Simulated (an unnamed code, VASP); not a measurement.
**Two plane-wave programs on C**

The input POSCAR:

```
C
1.0
    1.2280479700     -2.1270618200      0.0000000000
    1.2280479700      2.1270618200      0.0000000000
    0.0000000000      0.0000000000      7.1732677600
C
4
Direct
    0.5833794600      0.4166205400      0.7531376000
    0.0833794600      0.9166205400      0.2468624000
    0.4166205400      0.5833794600      0.2468624000
    0.9166205400      0.0833794600      0.7531376000
```

The input INCAR.step1:

```
SYSTEM = C
ALGO = Normal ; EDIFF = 1E-5
ENCUT = 660 ; GGA = PE
GGA_COMPAT = .False. ; ISMEAR = 0
LASPH = .True. ; LCHARG = .False.
LREAL = .False. ; LWAVE = .True.
NBANDS = 16 ; NELM = 120
PREC = Accurate ; SIGMA = 0.1
```

INCAR.step2

```
SYSTEM = C
ALGO = Normal ; BPARAM = 11.95
CPARAM = 0.0093 ; EDIFF = 1E-6
ENCUT = 660 ; GGA_COMPAT = .False.
ISIF = 2 ; ISMEAR = 0
ISTART = 1 ; IVDW_NL = 2
LASPH = .True. ; LCHARG = .False.
LMIXTAU = .True. ; LREAL = .False.
LUSE_VDW = .True. ; LWAVE = .False.
METAGGA = R2SCAN ; NBANDS = 16
NELM = 120 ; PREC = Accurate
SIGMA = 0.1
```

The input KPOINTS:

```
k-points
0
Gamma
  9 9 4
  0 0 0
```

Input for the unnamed code:

```yaml
crystal:
  lattice:
    - [1.22804797, -2.12706182, 0.0]
    - [1.22804797, 2.12706182, 0.0]
    - [0.0, 0.0, 7.17326776]
  atoms:
    - { symbol: C, position: [0.58337946, 0.41662054, 0.7531376] }
    - { symbol: C, position: [0.08337946, 0.91662054, 0.2468624] }
    - { symbol: C, position: [0.41662054, 0.58337946, 0.2468624] }
    - { symbol: C, position: [0.91662054, 0.08337946, 0.7531376] }
basis:
  ecutwfc: 500
kpoints:
  mp_grid: { grid: [9, 9, 4] }
hamiltonian:
  xc: r2scan
  dispersion: rvv10
  pseudopotentials: { kind: paw, paw: { folder: soft_1 } }
scf:
  occupations: { method: gaussian, width: 0.1 }
output:
  forces: true
  stress: true
  eigenvalues: true
```

Alike in both runs: task single point; functional r2SCAN; dispersion rVV10; k mesh 9 × 9 × 4; occupations gaussian, width 0.1 eV; no spin polarisation.

|  | VASP | unnamed code |
| --- | --- | --- |
| version | VASP 6.6.1 | unnamed code |
| potentials or method | VASP PAW PBE potentials, release 64 (C) | scalar-relativistic, plane waves, PAW |
| plane-wave cutoff (eV) | 660 | 500 |
| valence electrons in the cell | 16 | 16 |

VASP gave:

- gap on the k mesh at the Fermi level (eV): 0.03
- least direct gap on the mesh (eV): 0.03
- pressure (GPa): -0.6
- traceless stress, the component that is largest in VASP (GPa): -1.90
- rms of the force components (eV/Å): 0.012

Question: Which values does the unnamed code return?

Answer: gap on the k mesh at the Fermi level (eV): 0.03; least direct gap on the mesh (eV): 0.03; pressure (GPa): -0.7; traceless stress, the component that is largest in VASP (GPa): -1.28; rms of the force components (eV/Å): 0.012.

VASP's potentials were made for PBE, not for r2SCAN. Atom by atom the forces differ by 0.000 eV/Å (rms over components).

Time and hardware:

|  | unnamed code | VASP |
| --- | --- | --- |
| wall time | 16 s | not given |
| run on | 2 threads | 1 core |
| processor | AMD EPYC (Zen 3) | virtual AMD Turin |
| launch command | `dft run input.yaml --threads 2 --pin off --max-ram 5120MiB --backend cpu --events-out ev --progress --plain --runs-dir out` | `mpirun -np 1 vasp_std > vasp.out` |

Each time is that of a single run on a host shared with other jobs, which can slow it. A time includes anything else that the run computed. The unnamed code was a development build. These times show the scale of the cost.
